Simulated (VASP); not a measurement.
# SiW3 in VASP: further runs

SiW3 is run at these levels: PBE, PBE+U; tasks: single point.

Program: VASP 6.6.1. These are calculated values, not measurements. Logs are shortened: lines on timing, memory, paths and dates and some standing lists are left out, and cuts for length are marked.

### Step 1. The cell of the first run

The cell holds a slab with vacuum, 4 atoms: a = 2.757 Å, b = 2.757 Å, c = 19.856 Å, α = 90.00°, β = 90.00°, γ = 109.47°.

### Step 2. Single point, PBE

INCAR reads:

```
PREC = Accurate
ENCUT = 400
EDIFF = 1E-6
ISMEAR = 0
SIGMA = 0.1
LREAL = False
LASPH = True
NELM = 120
ALGO = Normal
ISIF = 2
LWAVE = False
LCHARG = True
LDIPOL = True
IDIPOL = 3
DIPOL = 0.5 0.5 0.368
GGA = PE
LELF = True
LVHAR = True
LVACPOTAV = True
NBANDS = 31
GGA_COMPAT = False
NELMDL = -8
```

KPOINTS reads:

```
Automatic mesh
0
Gamma
  10 10 1
```

POSCAR reads:

```
SiW3
1.0
    2.7571643582      0.0000000000      0.0000000000
   -0.9190547861      2.5994794860      0.0000000000
    0.0000000000      0.0000000000     19.8562161274
W Si
3 1
Direct
    0.5000000000      0.5000000000      0.2014482505
    0.0000000000      0.0000000000      0.3111437109
    0.5000000000      0.5000000000      0.4208362799
    0.6666666667      0.8333333333      0.5379992598
```

Potentials or basis: VASP PAW PBE potentials, release 64 (W_sv, Si).

Started as:

```bash
cat potpaw_PBE.64/W_sv/POTCAR potpaw_PBE.64/Si/POTCAR > POTCAR
mpirun -np 1 vasp_std > vasp.out
```

OUTCAR:

```text
PREC = Accurate
   ENCUT = 400
   EDIFF = 1E-6
   ISMEAR = 0
   LREAL = False
   LASPH = True
   NELM = 120
   ISIF = 2
   GGA = PE
   NELMDL = -8

 ion  position               nearest neighbor table
   1  0.500  0.500  0.201-   2 2.70   2 2.70   2 3.13   2 3.13
   2  0.000  0.000  0.311-   3 2.70   3 2.70   1 2.70   1 2.70   3 3.13   3 3.13   1 3.13   1 3.13

   3  0.500  0.500  0.421-   4 2.49   2 2.70   2 2.70   4 3.09   2 3.13   2 3.13
   4  0.667  0.833  0.538-   3 2.49   3 3.09

  LATTYP: Found a base centered orthorhombic cell.
 ALAT       =     3.1836991688
 B/A-ratio  =     1.4142135624
 C/A-ratio  =     6.2368380537

  Lattice vectors:

 A1 = (   2.7571643582,   0.0000000000,   0.0000000000)
 A2 = (  -0.9190547861,   2.5994794860,   0.0000000000)
 A3 = (   0.0000000000,   0.0000000000,  19.8562161274)

Analysis of symmetry for initial positions (statically):
=====================================================================
 Subroutine PRICEL returns:
 Original cell was already a primitive cell.

 Routine SETGRP: Setting up the symmetry group for a
 base centered orthorhombic supercell.

 Subroutine GETGRP returns: Found  1 space group operations
 (whereof  1 operations were pure point group operations)
 out of a pool of  8 trial point group operations.

The static configuration has the point symmetry C_1 .

Analysis of symmetry for dynamics (positions and initial velocities):
=====================================================================
 Subroutine PRICEL returns:
 Original cell was already a primitive cell.

 Routine SETGRP: Setting up the symmetry group for a
 base centered orthorhombic supercell.

 Subroutine GETGRP returns: Found  1 space group operations
 (whereof  1 operations were pure point group operations)
 out of a pool of  8 trial point group operations.

The dynamic configuration has the point symmetry C_1 .

 Subroutine INISYM returns: Found  1 space group operations
 (whereof  1 operations are pure point group operations),
 and found     1 'primitive' translations

----------------------------------------------------------------------------------------

                                     Primitive cell

  volume of cell :     142.3133

  direct lattice vectors                    reciprocal lattice vectors
     2.757164358  0.000000000  0.000000000     0.362691472  0.128230800  0.000000000
    -0.919054786  2.599479486  0.000000000     0.000000000  0.384692399  0.000000000
     0.000000000  0.000000000 19.856216127     0.000000000  0.000000000  0.050362063

  length of vectors
     2.757164358  2.757164358 19.856216127     0.384692399  0.384692399  0.050362063

[... 93 lines left out ...]
   TEBEG  =    0.0;   TEEND  =   0.0 temperature during run
   PSTRESS=    0.0 pullay stress
   NELECT =      46.0000    total number of electrons
   NUPDOWN=      -1.0000    fix difference up-down
   EMIN   =  10.00;   EMAX   =-10.00  energy-range for DOS
   EFERMI =   0.00;   METHOD = LEGACY
   ISMEAR =     0;   SIGMA  =   0.10  broadening in eV -4-tet -1-fermi 0-gaus
   EFERMI_NEDOS =   21; number of points for ismear=-14 and -15
   IALGO  =     38    algorithm
   IMIX   =      4    mixing-type and parameters
     AMIX     =   0.40;   BMIX     =  1.00
     AMIX_MAG =   1.60;   BMIX_MAG =  1.00
  volume/ion in A,a.u.               =      35.58       240.09
  Fermi-wavevector in a.u.,A,eV,Ry     =   1.123515  2.123136 17.174447  1.262286
  Thomas-Fermi vector in A             =   2.260182
   LORBIT       =      0    0 simple, 1 ext, 2 COOP (PROOUT), +10 PAW based schemes
   GGA     = PE    functional components
   LHFCALC =     F    Hartree Fock is set to
   AEXX    =    0.0000 exact exchange contribution
   IVDW    =     0    specifies the selected vdW correction
   LEPSILON=     F    determine dielectric tensor
   LRPA    =     F    only Hartree local field effects (RPA)
 non-spin polarized calculation
 Gauss-broadening in eV      SIGMA  =   0.10
  energy-cutoff  :      400.00
  volume of cell :      142.31
 maximum number of plane-waves:      2629
 NGX is ok and might be reduce to    18
   NGX =  9   NGY =  9   NGZ = 65

 dipolmoment           0.000000      0.000000     -0.865637 electrons x Angstroem

 number of electron      46.0000011 magnetization

 dipolmoment           0.000000      0.000000      0.003837 electrons x Angstroem

 Free energy of the ion-electron system (eV)
  ---------------------------------------------------
  ext. energy  EPLUGINS =         0.00000000
  ---------------------------------------------------
  free energy    TOTEN  =       -41.70269877 eV

  energy without entropy =      -41.68563597  energy(sigma->0) =      -41.69416737

 E-fermi :   2.1051     XC(G=0):  -6.7686

 val. band max:        2.1046651425   @ k =   0.2000   0.4000   0.0000
 cond. band min:       2.1190480487   @ k =   0.4000  -0.0000   0.0000
 fundamental gap:      0.0143829062
 Fermi energy:         2.1051186574

 k-point     1 :       0.0000    0.0000    0.0000
  band No.  band energies     occupation
      1     -71.9783      2.00000
      2     -71.8196      2.00000
      3     -71.7945      2.00000
      4     -36.6720      2.00000
      5     -36.1516      2.00000
      6     -35.9538      2.00000
[... 805 lines left out ...]
     30       4.9788      0.00000
     31       5.3104      0.00000

 [... further k-points ...]

------------------------ aborting loop because EDIFF is reached ----------------------------------------

  FORCE on cell =-STRESS in cart. coord.  units (eV):
  Direction    XX          YY          ZZ          XY          YZ          ZX
  --------------------------------------------------------------------------------------
  -------------------------------------------------------------------------------------
  Total       -3.1380930     -2.7452837      1.4582683     -0.4508106      1.8098063      0.3312555
  in kB      -35.3289603    -30.9066738     16.4173276     -5.0752705     20.3749770      3.7293073
  external PRESSURE =     -16.6061022 kB  Pullay stress =       0.0000000 kB

 VOLUME and BASIS-vectors are now :
 -----------------------------------------------------------------------------
  energy-cutoff  :      400.00
  volume of cell :      142.31
      direct lattice vectors                 reciprocal lattice vectors
     2.757164358  0.000000000  0.000000000     0.362691472  0.128230800  0.000000000
    -0.919054786  2.599479486  0.000000000     0.000000000  0.384692399  0.000000000
     0.000000000  0.000000000 19.856216127     0.000000000  0.000000000  0.050362063

 POSITION                                       TOTAL-FORCE (eV/Angst)
 -----------------------------------------------------------------------------------
      0.91905      1.29974      4.00000         0.020061      0.055371      0.093029
      0.00000      0.00000      6.17814        -0.041617     -0.145672     -0.867331
      0.91905      1.29974      8.35622        -0.119485     -0.655040      0.769313
      1.07223      2.16623     10.68263         0.141040      0.745341      0.004989
 -----------------------------------------------------------------------------------
    total drift:                                0.000083      0.000090     -0.000179

  FREE ENERGIE OF THE ION-ELECTRON SYSTEM (eV)
  ---------------------------------------------------
  free  energy   TOTEN  =       -41.7026987740 eV

  energy  without entropy=      -41.6856359714  energy(sigma->0) =      -41.69416737

 vacuum level on the upper side and lower side of the slab         7.036         6.939
```

stdout:

```text
POSCAR found type information on POSCAR W Si
 POSCAR found :  2 types and       4 ions
 scaLAPACK will be used
 LDA part: xc-table for (Slater+PW92), standard interpolation
 POSCAR, INCAR and KPOINTS ok, starting setup
 FFT: planning ... GRIDC
 FFT: planning ... GRID_SOFT
 FFT: planning ... GRID
 WAVECAR not read
 entering main loop
 -----------------------------------------------------------------------------
|                                                                             |
|           W    W    AA    RRRRR   N    N  II  N    N   GGGG   !!!           |
|           W    W   A  A   R    R  NN   N  II  NN   N  G    G  !!!           |
|           W    W  A    A  R    R  N N  N  II  N N  N  G       !!!           |
|           W WW W  AAAAAA  RRRRR   N  N N  II  N  N N  G  GGG   !            |
|           WW  WW  A    A  R   R   N   NN  II  N   NN  G    G                |
|           W    W  A    A  R    R  N    N  II  N    N   GGGG   !!!           |
|                                                                             |
|     Did not find any points to average over, which means that no vacuum     |
|     field-free region was found. Please increase the size of  your cell     |
|     in the dimension of the dipole correction to obtain accurate            |
|     workfunction values.                                                    |
|                                                                             |
 -----------------------------------------------------------------------------
```

Wall time 4.7 min (1 thread of Intel Xeon 6975P-C, shared host); peak memory 0.27 GiB.

Results:

* Free energy: -41.7027 eV
* Largest force: 1.017 eV/Å
* Band gap on the k mesh: zero (band 23 reaches 3.04 eV, above the bottom of band 24 at 1.59 eV)

Forces in eV/Å, atoms in the order of the input:
```
W    0.020  0.055  0.093
W   -0.042 -0.146 -0.867
W   -0.119 -0.655  0.769
Si   0.141  0.745  0.005
```

Caveat: spin-orbit coupling is left out, which moves the levels of the heavy elements.

### Step 3. Single point, PBE

INCAR reads:

```
ALGO = Normal
DIPOL = 0.5 0.5 0.367
EDIFF = 1E-6
ENCUT = 400
GGA = PE
GGA_COMPAT = False
IDIPOL = 3
ISIF = 2
ISMEAR = 0
LASPH = True
LCHARG = False
LDIPOL = True
LREAL = False
LWAVE = False
NBANDS = 31
NELM = 120
NELMDL = -8
PREC = Accurate
SIGMA = 0.1
```

KPOINTS reads:

```
k-points
0
Gamma
  10 10 1
```

POSCAR, as its differences from that of step 2:

```diff
@@ -11,2 +11,2 @@
     0.5000000000      0.5000000000      0.4208362799
-    0.6666666667      0.8333333333      0.5379992598
+    0.6666666667      1.1666666667      0.5332296118
```

Potentials or basis: VASP PAW PBE potentials, release 64 (W_sv, Si).

Started as:

```bash
cat potpaw_PBE.64/W_sv/POTCAR potpaw_PBE.64/Si/POTCAR > POTCAR
mpirun -np 1 vasp_std > vasp.out
```

Run time: 5.5 min. Hardware: 1 thread of Intel Xeon 6975P-C, shared host; peak memory 0.27 GiB.

It converged, with:

```
Free energy            : -41.9526 eV
Largest force          : 0.908 eV/Å
Band gap on the k mesh : zero (band 23 reaches 3.02 eV, above the bottom of band 24 at 1.55 eV)
```

Forces on the atoms (eV/Å):
```
W   -0.016 -0.001  0.061
W   -0.049  0.070 -0.844
W   -0.439  0.167  0.778
Si   0.504 -0.236  0.006
```

Levels at points of the mesh, in eV from the Fermi level:
| k point | band 20 | band 21 | band 22 | band 23 | band 24 | band 25 | band 26 | band 27 |
| --- | --- | --- | --- | --- | --- | --- | --- | --- |
| (0.00, 0.00, 0.00) | -1.30 | -1.22 | -0.96 | -0.57 | 0.37 | 1.80 | 1.88 | 1.93 |
| (0.50, 0.00, 0.00) | -2.23 | -1.38 | -0.18 | 0.84 | 1.49 | 1.79 | 2.23 | 2.26 |
| (0.00, 0.50, 0.00) | -2.39 | -1.33 | -0.55 | 0.97 | 1.62 | 1.93 | 2.26 | 2.47 |
| (0.50, 0.50, 0.00) | -2.29 | -0.49 | 0.37 | 0.84 | 1.37 | 1.85 | 2.20 | 3.19 |

Caveat: spin-orbit coupling is left out, which moves the levels of the heavy elements.

### Step 4. Single point, PBE

INCAR reads:

```
SYSTEM = SiW3
ALGO = Normal
DIPOL = 0.5 0.5 0.366
EDIFF = 1E-6
ENCUT = 400
GGA = PE
GGA_COMPAT = .FALSE.
IDIPOL = 3
ISIF = 2
ISMEAR = 0
LASPH = .TRUE.
LCHARG = .FALSE.
LDIPOL = .TRUE.
LREAL = .FALSE.
LWAVE = .FALSE.
NBANDS = 31
NELM = 120
NELMDL = -8
PREC = Accurate
SIGMA = 0.1
```

KPOINTS reads:

```
k-points
0
G
  10 10 1
  0 0 0
```

POSCAR, as its differences from that of step 3:

```diff
@@ -11,2 +11,2 @@
     0.5000000000      0.5000000000      0.4208362799
-    0.6666666667      1.1666666667      0.5332296118
+    0.8333333333      1.0000000000      0.5287039755
```

Started as:

```bash
cat potpaw_PBE.64/W_sv/POTCAR potpaw_PBE.64/Si/POTCAR > POTCAR
mpirun -np 1 vasp_std > vasp.out
```

It took 5.3 min on 1 thread of Intel Xeon 6975P-C, shared host; peak memory 0.27 GiB.

Results (log left out):

| Item | Value |
| --- | --- |
| Free energy | -42.0657 eV |
| Largest force | 0.864 eV/Å |
| Band gap on the k mesh | zero (band 23 reaches 2.91 eV, above the bottom of band 24 at 1.47 eV) |

Forces on the atoms (eV/Å):
```
W    0.004  0.021  0.075
W   -0.028 -0.052 -0.802
W   -0.215 -0.444  0.709
Si   0.239  0.476  0.018
```

Levels at points of the mesh, in eV from the Fermi level:
```csv
k point,band 20,band 21,band 22,band 23,band 24,band 25,band 26,band 27
"(0.00, 0.00, 0.00)",-1.34,-1.27,-1.03,-0.67,0.33,1.67,1.71,1.85
"(0.50, 0.00, 0.00)",-2.33,-1.36,-0.48,0.85,1.61,1.74,2.24,2.52
"(0.00, 0.50, 0.00)",-2.41,-1.33,-0.63,0.90,1.64,1.76,2.24,2.57
"(0.50, 0.50, 0.00)",-2.33,-0.70,0.65,0.79,1.27,2.01,2.15,2.89
```

Caveat: spin-orbit coupling is left out, which moves the levels of the heavy elements.

### Step 5. Single point, PBE

INCAR, as its differences from that of step 4:

```diff
@@ -2,3 +2,3 @@
 ALGO = Normal
-DIPOL = 0.5 0.5 0.366
+DIPOL = 0.5 0.5 0.367
 EDIFF = 1E-6
```

KPOINTS is that of step 4.

POSCAR, as its differences from that of step 4:

```diff
@@ -11,2 +11,2 @@
     0.5000000000      0.5000000000      0.4208362799
-    0.8333333333      1.0000000000      0.5287039755
+    0.6666666667      1.0000000000      0.5326152394
```

Started as:

```bash
cat potpaw_PBE.64/W_sv/POTCAR potpaw_PBE.64/Si/POTCAR > POTCAR
mpirun -np 1 vasp_std > vasp.out
```

It took 5.6 min on 1 thread of Intel Xeon 6975P-C, shared host; peak memory 0.27 GiB.

Results (log left out):

```yaml
Free_energy: -41.9593 eV
Largest_force: 0.888 eV/Å
Band_gap_on_the_k_mesh: zero (band 23 reaches 3.02 eV, above the bottom of band 24 at 1.53 eV)
```

Forces in eV/Å, atoms in the order of the input:
```
W   -0.002  0.027  0.056
W   -0.016 -0.047 -0.800
W   -0.179 -0.416  0.763
Si   0.197  0.436 -0.019
```

Levels at points of the mesh, in eV from the Fermi level:
| k point | band 20 | band 21 | band 22 | band 23 | band 24 | band 25 | band 26 | band 27 |
| --- | --- | --- | --- | --- | --- | --- | --- | --- |
| (0.00, 0.00, 0.00) | -1.31 | -1.23 | -0.99 | -0.60 | 0.36 | 1.78 | 1.80 | 1.90 |
| (0.50, 0.00, 0.00) | -2.24 | -1.40 | -0.12 | 0.76 | 1.48 | 1.71 | 2.20 | 2.25 |
| (0.00, 0.50, 0.00) | -2.48 | -1.31 | -0.67 | 0.97 | 1.64 | 1.88 | 2.25 | 2.53 |
| (0.50, 0.50, 0.00) | -2.32 | -0.44 | 0.45 | 0.67 | 1.28 | 1.86 | 2.51 | 3.13 |

Caveat: spin-orbit coupling is left out, which moves the levels of the heavy elements.

### Step 6. Single point, PBE+U

INCAR reads:

```
ALGO = Normal
DIPOL = 0.5 0.5 0.370
EDIFF = 1E-6
ENCUT = 400
GGA = PE
GGA_COMPAT = F
IDIPOL = 3
ISIF = 2
ISMEAR = -1
LASPH = T
LCHARG = F
LDAU = T
LDAUJ = 0 0
LDAUL = 2 -1
LDAUPRINT = 1
LDAUTYPE = 2
LDAUU = 3 0
LDIPOL = T
LMAXMIX = 4
LREAL = F
LWAVE = F
NBANDS = 31
NELM = 200
NELMDL = -8
PREC = Accurate
SIGMA = 0.1
```

KPOINTS reads:

```
Automatic mesh
0
Gamma
  10 10 1
  0.5 0.5 0
```

POSCAR, as its differences from that of step 5:

```diff
@@ -11,2 +11,2 @@
     0.5000000000      0.5000000000      0.4208362799
-    0.6666666667      1.0000000000      0.5326152394
+    0.5000000000      0.6666666667      0.5445919962
```

Potentials or basis: VASP PAW PBE potentials, release 64 (W_sv, Si).

Started as:

```bash
cat potpaw_PBE.64/W_sv/POTCAR potpaw_PBE.64/Si/POTCAR > POTCAR
mpirun -np 1 vasp_std > vasp.out
```

It took 5.9 min on 1 thread of Intel Xeon 6975P-C, shared host; peak memory 0.27 GiB.

It converged, with:

```yaml
Free_energy: -31.6557 eV
Largest_force: 1.187 eV/Å
Band_gap_on_the_k_mesh: zero (band 23 reaches 3.16 eV, above the bottom of band 24 at 1.74 eV)
```

Forces on the atoms (eV/Å):
```
W    0.012  0.019 -0.354
W    0.028 -0.090 -0.842
W    0.216 -0.481  1.064
Si  -0.256  0.552  0.133
```

Levels at points of the mesh, in eV from the Fermi level:
```tsv
k point	band 20	band 21	band 22	band 23	band 24	band 25	band 26	band 27
(0.05, 0.05, 0.00)	-1.54	-1.38	-1.09	-0.32	-0.09	1.98	2.35	2.36
```

Eigenvalues of the final occupation matrices:
| site | spin | trace | eigenvalues |
| --- | --- | --- | --- |
| site 1 d | 1 | 1.64 | 0.23 0.25 0.35 0.38 0.42 |
| site 1 d | 2 | 1.64 | 0.23 0.25 0.35 0.38 0.42 |
| site 2 d | 1 | 1.69 | 0.23 0.23 0.39 0.41 0.43 |
| site 2 d | 2 | 1.69 | 0.23 0.23 0.39 0.41 0.43 |
| site 3 d | 1 | 1.68 | 0.23 0.25 0.36 0.40 0.43 |
| site 3 d | 2 | 1.68 | 0.23 0.25 0.36 0.40 0.43 |

Caveat: spin-orbit coupling is left out, which moves the levels of the heavy elements; U without spin polarisation on a metal has little footing; the U is typed as a test and isn't derived for this compound.
